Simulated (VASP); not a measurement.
Here is a VASP 6.6.1 calculation.

File INCAR:

```
SYSTEM = Co
  PREC = Accurate
  ENCUT = 600
  EDIFF = 1E-7
  ISMEAR = -1
  SIGMA = 0.05
  LREAL = .False.
  LASPH = .True.
  NELM = 150
  ALGO = Normal
  ISIF = 3
  LWAVE = .False.
  LCHARG = .False.
  ISPIN = 2
  MAGMOM = 1.7 1.7
  LORBIT = 11
  LMAXMIX = 4
  GGA = PS
  IBRION = 2
  NSW = 80
  EDIFFG = -0.01
```

The input KPOINTS:

```
regular mesh
0
Gamma
  14 14 8
  0 0 0
```

File POSCAR:

```
Co
1.0
    2.5070990085      0.0000000000      0.0000000000
   -1.2535495042      2.1712114311      0.0000000000
    0.0000000000      0.0000000000      4.0686000000
Co
2
Direct
    0.3333333333      0.6666666667      0.2500000000
    0.6666666667      0.3333333333      0.7500000000
```

Potentials or basis: VASP PAW PBE potentials, release 64 (Co).

The run is started by

```sh
$ cat potpaw_PBE.64/Co/POTCAR > POTCAR
$ mpirun -np 1 vasp_std > vasp.out
```

**Question.** Estimate the relaxed cell.

**Answer.** a = 2.450 Å, b = 2.450 Å, c = 3.962 Å, α = 90.00°, β = 90.00°, γ = 120.00°.

**Question.** What does it give for the site moments?

**Answer.** Co +1.53 μB.

**Question.** Predict the net moment.

**Answer.** 3.06 μB per cell.

**Question.** Estimate the relaxed volume.

**Answer.** 10.30 Å³/atom.

The path:
```
step  energy change (eV)  largest force (eV/Å)  pressure (GPa)  volume (Å³)
   1              0.0000                0.0000          -14.54        22.15
   2              0.0279                0.0000           23.60        19.08
   3             -0.0765                0.0000           -0.30        20.63
   4             -0.0765                0.0000            0.08        20.60
   5             -0.0765                0.0000            0.06        20.60
```

Caveat: the PAW data sets were made with another functional, which shifts forces and pressure a little.

Timing: the PBEsol cell relaxation behind this (2 atoms in its input) took 4.7 min of wall time on one MPI rank of Intel Xeon 8481C. The host was shared, so the time is rough.
